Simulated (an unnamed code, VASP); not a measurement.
Two plane-wave programs on AlRu

INCAR

```
PREC = Accurate
ENCUT = 520
EDIFF = 1E-8
ISMEAR = -1
SIGMA = 0.08
LREAL = False
LASPH = True
NELM = 60
ALGO = Normal
ISIF = 2
LWAVE = False
LCHARG = False
GGA = PE
LEFG = True
NBANDS = 16
```

KPOINTS

```
Automatic mesh
0
Gamma
  14 14 14
```

The input POSCAR:

```
AlRu
1.0
    2.9916000000      0.0598320000      0.0000000000
    0.0598320000      2.9916000000      0.0000000000
    0.0000000000      0.0000000000      2.9916000000
Al Ru
1 1
Direct
    0.0000000000      0.0000000000      0.0000000000
    0.5000000000      0.5000000000      0.5000000000
```

Input for the unnamed code:

```yaml
crystal:
  lattice:
    - [2.9916, 0.059832, 0.0]
    - [0.059832, 2.9916, 0.0]
    - [0.0, 0.0, 2.9916]
  atoms:
    - { symbol: Al, position: [0.0, 0.0, 0.0] }
    - { symbol: Ru, position: [0.5, 0.5, 0.5] }
kpoints:
  mp_grid: { grid: [14, 14, 14] }
scf:
  occupations: { method: fermi_dirac, width: 0.08 }
hamiltonian:
  xc: pbe
  pseudopotentials: { kind: paw }
output:
  forces: true
  stress: true
  eigenvalues: true
  efg: { contact_densities: true }
```

Change from the starting cell: xy shear strain of +4 %, PAW files.

Alike in both runs: task electric field gradients; functional PBE; k mesh 14 × 14 × 14; occupations fermi-dirac, width 0.08 eV; no spin polarisation.

|  | VASP | unnamed code |
| --- | --- | --- |
| version | VASP 6.6.1 | unnamed code |
| potentials or method | VASP PAW PBE potentials, release 64 (Al, Ru_pv) | PAW with the unnamed code's default frozen-core files, scalar-relativistic |
| plane-wave cutoff (eV) | 520 | 420 |
| valence electrons in the cell | 17 | 19 |

|  | VASP | unnamed code | unnamed code less VASP |
| --- | --- | --- | --- |
| pressure (GPa) | 3.0 | 3.0 | +0.03 |
| traceless stress, the component that is largest in VASP (GPa) | -5.19 | -5.18 | +0.006 |
| size of Vzz on the site where it differs most (V/Å²) | 4.0 | 4.6 | +0.68 |

VASP's potentials hold 17 valence electrons a cell and the unnamed code's 19, so a difference there can come from the potentials and not from the codes.
